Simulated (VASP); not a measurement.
Here is a VASP 6.6.1 calculation.

Contents of INCAR:

```
PREC = Accurate ; ENCUT = 500
EDIFF = 1E-7 ; ISMEAR = 0
SIGMA = 0.15 ; LREAL = False
LASPH = True ; NELM = 120
ALGO = Normal ; ISIF = 3
LWAVE = False ; LCHARG = False
GGA = PE ; IBRION = 2
NSW = 36 ; EDIFFG = -0.08
GGA_COMPAT = False ; NELMIN = 4
```

KPOINTS

```
Automatic mesh
0
Gamma
  4 3 3
```

The input POSCAR:

```
Ga2SiS
1.0
    3.5666223600      0.0000000000      0.0000000000
    0.0000000000      4.9364707000      0.0000000000
   -0.8695451100      0.0000000000      4.2344779600
Ga Si S
2 1 1
Direct
    0.0000000000      0.0000000000      0.0000000000
    0.0000000000      0.0000000000      0.5000000000
    0.0000000000      0.5000000000      0.0000000000
    0.5000000000      0.0000000000      0.5000000000
```

Potentials or basis: VASP PAW PBE potentials, release 64 (Ga_d, Si, S).

Run with:

```console
$ cat potpaw_PBE.64/Ga_d/POTCAR potpaw_PBE.64/Si/POTCAR potpaw_PBE.64/S/POTCAR > POTCAR
$ mpirun -np 1 vasp_std > vasp.out
```

Estimate the space group after relaxing (to 0.1 Å).

P2/m (No. 10).

What does it give for the relaxed volume?

27.21 Å³/atom.

Estimate the relaxed cell.

a = 5.017 Å, b = 4.754 Å, c = 5.115 Å, α = 90.00°, β = 116.86°, γ = 90.00°.

Step by step:
```csv
step,energy change (eV),largest force (eV/Å),pressure (GPa),volume (Å³)
1,0.0000,0.0000,54.34,74.55
2,-5.7249,0.0000,-8.08,156.15
3,-7.2954,0.0000,-0.54,114.22
4,-7.3060,0.0000,-1.43,117.16
5,-7.3054,0.0000,-1.16,116.22
6,-7.4441,0.0000,-0.21,112.87
7,-7.4802,0.0000,0.79,110.24
8,-7.5791,0.0000,0.26,110.56
9,-7.6492,0.0000,-0.44,110.59
10,-7.6496,0.0000,-0.37,110.63
11,-7.6501,0.0000,-0.39,110.62
12,-7.6655,0.0000,-0.02,109.18
13,-7.6655,0.0000,-0.01,109.15
14,-7.6693,0.0000,0.03,108.83
```

Caveat: the k points lie up to 0.44 Å⁻¹ apart in the final cell, too coarse for converged energies and pressures of a metal; the volume moved by over 15 % at a fixed basis, so the end points are rough.

Time and hardware: the PBE cell relaxation behind this (4 atoms in its input) took 5 min of wall time on one MPI rank of Intel Xeon 8481C. The host was shared with other jobs.
